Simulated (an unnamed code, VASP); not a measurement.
# Ta2N: VASP beside the unnamed code

```
Ta N
1.0
     5.26410    0.00000    0.00000
    -2.63205    4.55884    0.00000
     0.00000    0.00000    4.91260
Ta N
6 3
Direct
  0.66680 0.66680 0.75279
  0.00000 0.33320 0.75279
  0.33320 0.00000 0.75279
  0.33320 0.33320 0.24721
  0.00000 0.66680 0.24721
  0.66680 0.00000 0.24721
  0.66667 0.33333 0.50000
  0.33333 0.66667 0.50000
  0.00000 0.00000 0.00000
```

Alike in both runs: task single point; functional PBEsol; k mesh 12 × 12 × 8; occupations gaussian, width 0.15 eV; no spin polarisation.

|  | VASP | unnamed code |
| --- | --- | --- |
| version | VASP 6.6.1 | unnamed code |
| potentials or method | VASP PAW PBE potentials, release 64 (Ta_pv, N) | scalar-relativistic, plane waves, PAW |
| plane-wave cutoff (eV) | 520 | 420 |
| valence electrons in the cell | 81 | 93 |

```tsv
	VASP	unnamed code	unnamed code less VASP
gap on the k mesh at the Fermi level (eV)	none	none	-
pressure (GPa)	0.5	0.0	-0.58
rms of the force components (eV/Å)	0.008	0.002	-0.0059
```

VASP's potentials were made for PBE, not for PBEsol. Atom by atom the forces differ by 0.008 eV/Å (rms over components). A gap of «none» marks a metal or a gap that the smearing closes. VASP's potentials hold 81 valence electrons a cell and the unnamed code's 93, so a difference there can come from the potentials and not from the codes.

Neither program's run includes spin-orbit coupling.

Run times:

- unnamed code: 16 s of wall time on 2 threads of an Intel Xeon Platinum 8488C (Sapphire Rapids), started by `dft run input.yaml --threads 2 --pin off --max-ram 5120MiB --backend cpu --events-out ev --progress --plain --runs-dir out`.

Each time is that of a single run on a host shared with other jobs, which can slow it. A run may also have computed things that aren't shown. The unnamed code was a development build.
